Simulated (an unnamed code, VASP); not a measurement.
**One calculation of In, two programs**

```
In
1.0
     3.27269    0.00000    0.00000
    -1.63634    2.83423    0.00000
     0.00000    0.00000   10.61893
In
4
Cartesian
  0.0000 0.0000 10.6189
  0.0000 0.0000 5.3095
  0.0000 1.8895 2.6547
  1.6363 0.9447 7.9642
```

Alike in both runs: task single point; functional LDA; k mesh 12 × 12 × 4; occupations fermi-dirac, width 0.1 eV; no spin polarisation.

|  | VASP | unnamed code |
| --- | --- | --- |
| version | VASP 6.6.1 | unnamed code |
| potentials or method | VASP PAW LDA potentials, release 64 (In_d), cutoff 520 eV | plane waves (420 eV) with PAW, scalar-relativistic |
| valence electrons in the cell | 52 | 52 |

```tsv
	VASP	unnamed code	unnamed code less VASP
pressure (GPa)	0.0	0.0	-0.01
traceless stress, the component that is largest in VASP (GPa)	0.08	0.07	-0.001
```

LDA's correlation is that of Perdew and Zunger in VASP and of Perdew and Wang (1992) in the unnamed code.
